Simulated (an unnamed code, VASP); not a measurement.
# LiNbO: VASP beside the unnamed code

```
Li Nb O
1.0
     3.42077    0.00000    0.00000
    -1.71038    2.96247    0.00000
     0.00000    0.00000   10.45417
Li Nb O
2 2 2
Cartesian
  0.0000 0.0000 5.2271
  0.0000 0.0000 0.0000
  0.0000 1.9750 7.8406
  1.7104 0.9875 2.6135
  1.7104 0.9875 7.8406
  0.0000 1.9750 2.6135
```

Change from the starting cell: species swapped into the LaCuSn type (P6_3/mmc, No. 194).

Alike in both runs: functional PBE; k mesh 12 × 12 × 4; occupations gaussian, width 0.1 eV; no spin polarisation.

The unnamed code relaxed the structure, and its values are those at the end. VASP's run is a single point on that final structure, the one shown.

```csv
,VASP,unnamed code
version,VASP 6.6.1,unnamed code
potentials or method,"VASP PAW PBE potentials, release 64 (Li_sv, Nb_sv, O)","scalar-relativistic, plane waves, PAW"
plane-wave cutoff (eV),750,420
valence electrons in the cell,44,44
```

```tsv
	VASP	unnamed code	unnamed code less VASP
gap on the k mesh at the Fermi level (eV)	none	none	-
pressure (GPa)	-0.3	0.0	+0.27
```

A gap of «none» marks a metal or a gap that the smearing closes. With one functional, cell and mesh, what is left measures potentials, basis and numerics.

Cost of the runs:

- unnamed code: 73 s of wall time on 1 thread of an Intel Xeon Platinum 8259CL (Skylake/Cascade Lake), started by `dft run input.yaml --threads 1 --pin off --max-ram 2560MiB --backend cpu --events-out ev --progress --plain --runs-dir out`.

Each run was timed once on a host shared with other jobs, which can slow it. The unnamed code's time covers its whole relaxation, of 4 steps. The unnamed code was a development build. These times show the scale of the cost.
